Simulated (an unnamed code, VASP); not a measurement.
Si in VASP and in the unnamed code

Contents of INCAR:

```
SYSTEM = Si
  PREC = Accurate
  ENCUT = 520
  EDIFF = 1E-6
  ISMEAR = 0
  SIGMA = 0.1
  LREAL = .False.
  LASPH = .True.
  NELM = 80
  ALGO = Normal
  ISIF = 2
  LWAVE = .False.
  LCHARG = .True.
  LDIPOL = .True.
  IDIPOL = 3
  DIPOL = 0.5 0.5 0.500
  GGA = PE
  LELF = .True.
  LVHAR = .True.
  LVACPOTAV = .True.
  NBANDS = 11
```

Contents of KPOINTS:

```
Automatic mesh
0
Gamma
  15 15 1
  0 0 0
```

The input POSCAR:

```
Si
1.0
    3.8130000000      0.0000000000      0.0000000000
   -1.9065000000      3.3021548646      0.0000000000
    0.0000000000      0.0000000000     28.0000000000
Si
2
Direct
    0.3333333333      0.6666666667      0.5076607143
    0.6666666667      0.3333333333      0.4923392857
```

Input for the unnamed code:

```yaml
crystal:
  lattice:
    - [3.813, 0.0, 0.0]
    - [-1.9065, 3.3021548646, 0.0]
    - [0.0, 0.0, 28.0]
  atoms:
    - { symbol: Si, position: [0.3333333333, 0.6666666667, 0.5076607143] }
    - { symbol: Si, position: [0.6666666667, 0.3333333333, 0.4923392857] }
  periodic: [true, true, false]
basis:
  ecutwfc: 420
kpoints:
  mp_grid: { grid: [15, 15, 1] }
hamiltonian:
  xc: pbe
  pseudopotentials: { kind: paw, paw: { folder: soft_1 } }
scf:
  occupations: { method: gaussian, width: 0.1 }
output:
  forces: true
  stress: true
  eigenvalues: true
```

Alike in both runs: task single point; functional PBE; k mesh 15 × 15 × 1; occupations gaussian, width 0.1 eV; no spin polarisation.

|  | VASP | unnamed code |
| --- | --- | --- |
| version | VASP 6.6.1 | unnamed code |
| potentials or method | VASP PAW PBE potentials, release 64 (Si) | scalar-relativistic, plane waves, PAW |
| plane-wave cutoff (eV) | 520 | 420 |
| valence electrons in the cell | 8 | 8 |

The unnamed code gave:

- gap on the k mesh at the Fermi level (eV): none
- rms of the force components (eV/Å): 0.085
- work function, face that differs most (eV): 4.57

Problem. Which values does VASP return?

Solution. gap on the k mesh at the Fermi level (eV): none; rms of the force components (eV/Å): 0.082; work function, face that differs most (eV): 4.57.

Atom by atom the forces differ by 0.003 eV/Å (rms over components). A gap of «none» marks a metal or a gap that the smearing closes. The functional is the same, so the differences come from potentials, cutoffs and numerics.

How long it took:

|  | VASP | unnamed code |
| --- | --- | --- |
| wall time | not given | 6.6 s |
| run on | 1 core | 1 thread |
| processor | AMD EPYC 9R45 (Zen 5) | Arm Neoverse V1 |
| launch command | `mpirun -np 1 vasp_std > vasp.out` | `dft run input.yaml --threads 1 --pin off --max-ram 3072MiB --backend cpu --events-out ev --progress --plain --runs-dir out` |

Each run was timed once on a shared host, so it is rough. A run may also have computed things that aren't shown. The unnamed code was a development build.
